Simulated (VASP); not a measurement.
# BP in VASP: further runs

The runs below take BP through single point, with HSE06.

Program: VASP 6.6.1. These are calculated values, not measurements. Logs are shortened: lines on timing, memory, paths and dates and some standing lists are left out, and cuts for length are marked.

### 1 The cell of the first run

The structure is cubic, space group F-43m (No. 216). The conventional cell has a = 4.537 Å, b = 4.537 Å, c = 4.537 Å, α = 90.00°, β = 90.00°, γ = 90.00°. B (site symmetry -43m) has 4 P at 1.96 Å within 2.6 Å. Within 2.6 Å of P (site symmetry -43m) lie 4 B at 1.96 Å.

### 2 Single point, HSE06

Input file POSCAR:

```
BP
1.0
    0.0000000000      2.2683155501      2.2683155501
    2.2683155501      0.0000000000      2.2683155501
    2.2683155501      2.2683155501      0.0000000000
B P
1 1
Direct
    0.0000000000      0.0000000000      0.0000000000
    0.2500000000      0.2500000000      0.2500000000
```

Input file INCAR.step1:

```
  ALGO = Normal
  EDIFF = 1E-5
  ENCUT = 520
  GGA = PE
  ISIF = 2
  ISMEAR = 0
  LASPH = True
  LREAL = False
  LWAVE = True
  NBANDS = 11
  NELM = 100
  PREC = Accurate
  SIGMA = 0.01
```

Input file INCAR.step2:

```
  ALGO = Normal
  EDIFF = 1E-6
  ENCUT = 520
  GGA = PE
  HFSCREEN = 0.2079
  ISIF = 2
  ISMEAR = 0
  ISTART = 1
  LASPH = True
  LCHARG = True
  LELF = True
  LHFCALC = True
  LREAL = False
  LVHAR = True
  LWAVE = False
  NBANDS = 11
  NELM = 100
  PREC = Accurate
  PRECFOCK = Normal
  SIGMA = 0.01
```

Input file KPOINTS:

```
k-points
0
Gamma
  6 6 6
```

Potentials or basis: VASP PAW PBE potentials, release 64 (B, P).

Command:

```bash
cat potpaw_PBE.64/B/POTCAR potpaw_PBE.64/P/POTCAR > POTCAR
cp INCAR.step1 INCAR
mpirun -np 1 vasp_std > vasp.out
cp INCAR.step2 INCAR
mpirun -np 1 vasp_std > vasp.out
```

OUTCAR:

```text
EDIFF = 1E-6
   ENCUT = 520
   GGA = PE
   HFSCREEN = 0.2079
   ISIF = 2
   ISMEAR = 0
   ISTART = 1
   LASPH = True
   LHFCALC = True
   LREAL = False
   NELM = 100
   PREC = Accurate
   PRECFOCK = Normal

 ion  position               nearest neighbor table
   1  0.000  0.000  0.000-   2 1.96   2 1.96   2 1.96   2 1.96
   2  0.250  0.250  0.250-   1 1.96   1 1.96   1 1.96   1 1.96

  LATTYP: Found a face centered cubic cell.
 ALAT       =     4.5366311002

  Lattice vectors:

 A1 = (   0.0000000000,   2.2683155501,   2.2683155501)
 A2 = (   2.2683155501,   0.0000000000,   2.2683155501)
 A3 = (   2.2683155501,   2.2683155501,   0.0000000000)

Analysis of symmetry for initial positions (statically):
=====================================================================
 Subroutine PRICEL returns:
 Original cell was already a primitive cell.

 Routine SETGRP: Setting up the symmetry group for a
 face centered cubic supercell.

 Subroutine GETGRP returns: Found 24 space group operations
 (whereof 24 operations were pure point group operations)
 out of a pool of 48 trial point group operations.

The static configuration has the point symmetry T_d .

Analysis of symmetry for dynamics (positions and initial velocities):
=====================================================================
 Subroutine PRICEL returns:
 Original cell was already a primitive cell.

 Routine SETGRP: Setting up the symmetry group for a
 face centered cubic supercell.

 Subroutine GETGRP returns: Found 24 space group operations
 (whereof 24 operations were pure point group operations)
 out of a pool of 48 trial point group operations.

The dynamic configuration has the point symmetry T_d .

 Subroutine INISYM returns: Found 24 space group operations
 (whereof 24 operations are pure point group operations),
 and found     1 'primitive' translations

----------------------------------------------------------------------------------------

                                     Primitive cell

  volume of cell :      23.3421

  direct lattice vectors                    reciprocal lattice vectors
     0.000000000  2.268315550  2.268315550    -0.220427885  0.220427885  0.220427885
     2.268315550  0.000000000  2.268315550     0.220427885 -0.220427885  0.220427885
     2.268315550  2.268315550  0.000000000     0.220427885  0.220427885 -0.220427885

  length of vectors
     3.207882615  3.207882615  3.207882615     0.381792297  0.381792297  0.381792297

  position of ions in fractional coordinates (direct lattice)
     0.000000000  0.000000000  0.000000000
     0.250000000  0.250000000  0.250000000

  ion indices of the primitive-cell ions
   primitive index   ion index
                 1           1
                 2           2

----------------------------------------------------------------------------------------

 KPOINTS: k-points

Automatic generation of k-mesh.
 Grid dimensions read from file:
 generate k-points for:    6    6    6

 Generating k-lattice:

  Cartesian coordinates                     Fractional coordinates (reciprocal lattice)
    -0.036737981  0.036737981  0.036737981     0.166666667  0.000000000  0.000000000
     0.036737981 -0.036737981  0.036737981     0.000000000  0.166666667  0.000000000
     0.036737981  0.036737981 -0.036737981     0.000000000  0.000000000  0.166666667

  Length of vectors
     0.063632049  0.063632049  0.063632049

  Shift w.r.t. Gamma in fractional coordinates (k-lattice)
     0.000000000  0.000000000  0.000000000

 Subroutine IBZKPT returns following result:
 ===========================================

 Found     16 irreducible k-points:

 Following reciprocal coordinates:
            Coordinates               Weight
  0.000000  0.000000  0.000000      1.000000
  0.166667  0.000000  0.000000      8.000000
  0.333333  0.000000  0.000000      8.000000
  0.500000  0.000000  0.000000      4.000000
  0.166667  0.166667  0.000000      6.000000
  0.333333  0.166667  0.000000     24.000000
[... 8 lines left out ...]
 -0.333333  0.333333  0.166667     24.000000
 -0.333333  0.500000  0.166667     12.000000
   k-points           NKPTS =     16   k-points in BZ     NKDIM =    216   number of bands    NBANDS=     11
   number of dos      NEDOS =    301   number of ions     NIONS =      2
   total plane-waves  NPLWV =  13824
   dimension x,y,z NGX =    24 NGY =   24 NGZ =   24
   dimension x,y,z NGXF=    48 NGYF=   48 NGZF=   48
   ions per type =               1   1
   NGX,Y,Z   is equivalent  to a cutoff of  12.44, 12.44, 12.44 a.u.
   NGXF,Y,Z  is equivalent  to a cutoff of  24.88, 24.88, 24.88 a.u.
 SYSTEM =  unknown system
   PREC   = accura    normal or accurate (medium, high low for compatibility)
   ISTART =      1    job   : 0-new  1-cont  2-samecut
   ICHARG =      0    charge: 1-file 2-atom 10-const
   ISPIN  =      1    spin polarized calculation?
   LNONCOLLINEAR =      F non collinear calculations
   LSORBIT =      F    spin-orbit coupling
   LASPH  =      T    aspherical Exc in radial PAW
   ENCUT  =  520.0 eV  38.22 Ry    6.18 a.u.   5.96  5.96  5.96*2*pi/ulx,y,z
   NELM   =    100;   NELMIN=  2; NELMDL=  0     # of ELM steps
   EDIFF  = 0.1E-05   stopping-criterion for ELM
   LREAL  =      F    real-space projection
   EDIFFG = 0.1E-04   stopping-criterion for IOM
   NSW    =      0    number of steps for IOM
   IBRION =     -1    ionic relax: 0-MD 1-quasi-New 2-CG
   NFREE  =      0    steps in history (QN), initial steepest desc. (CG)
   ISIF   =      2    stress and relaxation
   ISYM   =      3    0-nonsym 1-usesym 2-fastsym
   POTIM  = 0.5000    time-step for ionic-motion
   TEBEG  =    0.0;   TEEND  =   0.0 temperature during run
   PSTRESS=    0.0 pullay stress
   NELECT =       8.0000    total number of electrons
   NUPDOWN=      -1.0000    fix difference up-down
   EMIN   =  10.00;   EMAX   =-10.00  energy-range for DOS
   EFERMI =   0.00;   METHOD = LEGACY
   ISMEAR =     0;   SIGMA  =   0.01  broadening in eV -4-tet -1-fermi 0-gaus
   EFERMI_NEDOS =   21; number of points for ismear=-14 and -15
   IALGO  =     38    algorithm
   IMIX   =      1    mixing-type and parameters
     AMIX     =   0.40;   BMIX     =  1.00
     AMIX_MAG =   1.60;   BMIX_MAG =  1.00
  volume/ion in A,a.u.               =      11.67        78.76
  Fermi-wavevector in a.u.,A,eV,Ry     =   1.145666  2.164995 17.858335  1.312551
  Thomas-Fermi vector in A             =   2.282353
   LORBIT       =      0    0 simple, 1 ext, 2 COOP (PROOUT), +10 PAW based schemes
   GGA     = PE    functional components
   LHFCALC =     T    Hartree Fock is set to
   PRECFOCK=normal    Normal, Fast or Accurate (Low or Medium for compatibility)
   ENCUT4O =  -1.0   cutoff for four orbital integrals eV
   NKREDX  =     1    reduce k-point grid by
   NKREDY  =     1    reduce k-point grid by
   NKREDZ  =     1    reduce k-point grid by
   AEXX    =    0.2500 exact exchange contribution
   HFSCREEN=    0.2079 screening length (either q_TF or 0.3 A-1)
   HFSCREENC=   0.2079 screening length for correlation (either q_TF or 0.3 A-1)
   ENCUTFOCK=  -1.0 apply spherical cutoff to Coloumb kernel
   IVDW    =     0    specifies the selected vdW correction
   LEPSILON=     F    determine dielectric tensor
   LRPA    =     F    only Hartree local field effects (RPA)
 non-spin polarized calculation
 Gauss-broadening in eV      SIGMA  =   0.01
  energy-cutoff  :      520.00
  volume of cell :       23.34
 maximum number of plane-waves:       636
  NGX = 18; NGY = 18; NGZ = 18

 number of electron       8.0000000 magnetization

 Free energy of the ion-electron system (eV)
  ---------------------------------------------------
  ext. energy  EPLUGINS =         0.00000000
  ---------------------------------------------------
  free energy    TOTEN  =       -14.82421105 eV

  energy without entropy =      -14.82421105  energy(sigma->0) =      -14.82421105

 E-fermi :   7.0674     XC(G=0):  -9.0100

 val. band max:        7.0181672407   @ k =   0.0000   0.0000   0.0000
 cond. band min:       9.0772614546   @ k =   0.5000   0.5000   0.0000
 fundamental gap:      2.0590942139
 Fermi energy:         7.0674184205

 k-point     1 :       0.0000    0.0000    0.0000
  band No.  band energies     occupation
      1     -10.0830      2.00000
      2       7.0182      2.00000
      3       7.0182      2.00000
      4       7.0182      2.00000
      5      11.3554      0.00000
      6      11.3554      0.00000
      7      11.3554      0.00000
      8      15.7206      0.00000
      9      19.6231      0.00000
     10      20.4703      0.00000
     11      20.4703      0.00000

 k-point     2 :       0.1667    0.0000    0.0000
  band No.  band energies     occupation
      1      -9.5360      2.00000
      2       3.9333      2.00000
      3       6.3088      2.00000
      4       6.3088      2.00000
      5      11.9970      0.00000
      6      12.3271      0.00000
      7      12.3271      0.00000
      8      17.0630      0.00000
      9      19.1837      0.00000
     10      19.1837      0.00000
     11      20.9687      0.00000

 k-point     3 :       0.3333    0.0000    0.0000
  band No.  band energies     occupation
      1      -7.9751      2.00000
      2      -0.4136      2.00000
      3       5.4130      2.00000
      4       5.4130      2.00000
      5      11.8817      0.00000
      6      12.9101      0.00000
      7      12.9101      0.00000
      8      18.4644      0.00000
      9      20.2432      0.00000
     10      20.2432      0.00000
     11      21.7618      0.00000

 k-point     4 :       0.5000    0.0000    0.0000
  band No.  band energies     occupation
      1      -6.4164      2.00000
      2      -2.9839      2.00000
      3       5.0844      2.00000
      4       5.0844      2.00000
      5      11.7622      0.00000
      6      12.7394      0.00000
      7      12.7394      0.00000
      8      18.3832      0.00000
      9      23.2238      0.00000
     10      23.2238      0.00000
     11      23.3090      0.00000

 k-point     5 :       0.1667    0.1667    0.0000
  band No.  band energies     occupation
      1      -9.3522      2.00000
      2       4.8907      2.00000
      3       5.1521      2.00000
      4       5.1521      2.00000
      5      10.2998      0.00000
      6      14.0010      0.00000
      7      14.0010      0.00000
      8      15.0387      0.00000
      9      19.0439      0.00000
     10      21.2385      0.00000
     11      21.7752      0.00000
[... 99 lines left out ...]
 k-point    13 :       0.5000    0.5000    0.0000
  band No.  band energies     occupation
      1      -4.6864      2.00000
      2      -2.5592      2.00000
      3       2.4910      2.00000
      4       2.4910      2.00000
      5       9.0773      0.00000
      6       9.4255      0.00000
      7      20.8573      0.00000
      8      20.8573      0.00000
      9      23.9930      0.00000
     10      25.4490      0.00000
     11      26.5960      0.00000

 k-point    14 :       0.5000    0.3333    0.1667
  band No.  band energies     occupation
      1      -6.6217      2.00000
      2      -0.2260      2.00000
      3       1.5484      2.00000
      4       3.4639      2.00000
      5      11.9692      0.00000
      6      13.5148      0.00000
      7      14.6878      0.00000
      8      17.9637      0.00000
      9      21.2811      0.00000
     10      22.0584      0.00000
     11      26.4853      0.00000

 k-point    15 :      -0.3333    0.3333    0.1667
  band No.  band energies     occupation
      1      -5.1682      2.00000
      2      -2.0003      2.00000
      3       0.9839      2.00000
      4       2.6859      2.00000
      5      12.4756      0.00000
      6      13.7880      0.00000
      7      16.9614      0.00000
      8      17.5321      0.00000
      9      18.9000      0.00000
     10      23.4818      0.00000
     11      26.2896      0.00000

 k-point    16 :      -0.3333    0.5000    0.1667
  band No.  band energies     occupation
      1      -4.4662      2.00000
      2      -2.1718      2.00000
      3       1.2268      2.00000
      4       1.3619      2.00000
      5      11.7543      0.00000
      6      12.4018      0.00000
      7      17.5408      0.00000
      8      18.2005      0.00000
      9      21.5842      0.00000
     10      24.9088      0.00000
     11      25.1968      0.00000

------------------------ aborting loop because EDIFF is reached ----------------------------------------

  FORCE on cell =-STRESS in cart. coord.  units (eV):
  Direction    XX          YY          ZZ          XY          YZ          ZX
  --------------------------------------------------------------------------------------
  -------------------------------------------------------------------------------------
  Total       -0.2754987     -0.2754987     -0.2754987      0.0000000      0.0000000     -0.0000000
  in kB      -18.9099242    -18.9099242    -18.9099242      0.0000000      0.0000000     -0.0000000
  external PRESSURE =     -18.9099242 kB  Pullay stress =       0.0000000 kB

 VOLUME and BASIS-vectors are now :
 -----------------------------------------------------------------------------
  energy-cutoff  :      520.00
  volume of cell :       23.34
      direct lattice vectors                 reciprocal lattice vectors
     0.000000000  2.268315550  2.268315550    -0.220427885  0.220427885  0.220427885
     2.268315550  0.000000000  2.268315550     0.220427885 -0.220427885  0.220427885
     2.268315550  2.268315550  0.000000000     0.220427885  0.220427885 -0.220427885

 POSITION                                       TOTAL-FORCE (eV/Angst)
 -----------------------------------------------------------------------------------
      0.00000      0.00000      0.00000         0.000000      0.000000      0.000000
      1.13416      1.13416      1.13416        -0.000000     -0.000000     -0.000000
 -----------------------------------------------------------------------------------
    total drift:                                0.000000      0.000000      0.000000

  FREE ENERGIE OF THE ION-ELECTRON SYSTEM (eV)
  ---------------------------------------------------
  free  energy   TOTEN  =       -14.8242110456 eV

  energy  without entropy=      -14.8242110456  energy(sigma->0) =      -14.82421105
```

It took 3.5 min on 1 thread of AMD EPYC 9R45 (Zen 5), shared host; peak memory 0.21 GiB.

What came out:

| Quantity | Value |
| --- | --- |
| Free energy | -14.8242 eV |
| Pressure | -1.9 GPa |
| Band gap on the k mesh | 2.06 eV, indirect (least direct gap 4.34 eV) |

Caveat: the PAW data sets were made with another functional, which shifts forces and pressure a little. A k mesh can miss the band edges.

(Continued in part 2 of 2.)
